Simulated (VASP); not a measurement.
Set up this calculation in VASP 6.6.1, as the native input.

* Task: single point
* Functional: LDA
* Potentials or basis: VASP PAW LDA potentials, release 64 (Ba_sv, Hf_pv, O)
* Cutoff: 520 eV
* k mesh: 6 × 6 × 6
* Occupations: gaussian, width 0.05 eV
* Spin: no spin polarisation
* Dipole correction: no
* Further INCAR settings: ALGO = Normal; EDIFF = 1e-06; NBANDS = 27

The structure of BaHfO3 lies in POSCAR:

```
BaHfO3
1.0
    3.8568492899      0.0000000000      0.0000000000
    0.0000000000      3.8568492899      0.0000000000
    0.0000000000      0.0000000000      4.1703766343
Ba Hf O
1 1 3
Direct
    0.5000000000      0.5000000000      0.9964249600
    0.0000000000      0.0000000000      0.4978753300
    0.0000000000      0.5000000000      0.4988901400
    0.5000000000      0.0000000000      0.4988901400
    0.0000000000      0.0000000000      0.9979412200
```

This cell differs from its parent crystal: strain -0.0750 x Voigt [1, 1, 0, 0, 0, 0].

One way to write it, as run:

INCAR

```
PREC     = Accurate       # precision mode
ENCUT    = 520            # plane-wave cutoff, eV
EDIFF    = 1E-6           # SCF threshold, eV
ISMEAR   = 0              # smearing method
SIGMA    = 0.05           # smearing width, eV
LREAL    = F              # projectors in reciprocal space
LASPH    = T              # aspherical terms in the spheres
NELM     = 60             # most SCF steps
ALGO     = Normal         # electronic algorithm
ISIF     = 2              # what is computed and relaxed
LWAVE    = F              # write WAVECAR
LCHARG   = F              # write CHGCAR
GGA      = CA             # functional
NBANDS   = 27             # bands
```

KPOINTS

```
regular mesh
0
Gamma
  6 6 6
```

Potentials or basis: VASP PAW LDA potentials, release 64 (Ba_sv, Hf_pv, O).

Launch:

```console
$ cat potpaw_LDA.64/Ba_sv/POTCAR potpaw_LDA.64/Hf_pv/POTCAR potpaw_LDA.64/O/POTCAR > POTCAR
$ mpirun -np 1 vasp_std > vasp.out
```

It gave:

```
Pressure               : 32.3 GPa
Largest force          : 0.068 eV/Å
Band gap on the k mesh : 3.29 eV
```

Caveat: the cell differs from its parent crystal (strain -0.0750 x Voigt [1, 1, 0, 0, 0, 0]); the stress differs along the axes, from 10 to 44 GPa; spin-orbit coupling is left out, which moves the levels of the heavy elements.

Wall time 31 s on 1 thread of Intel(R) Xeon(R) Platinum 8488C (Sapphire Rapids) (shared host), peak memory 0.2 GiB.
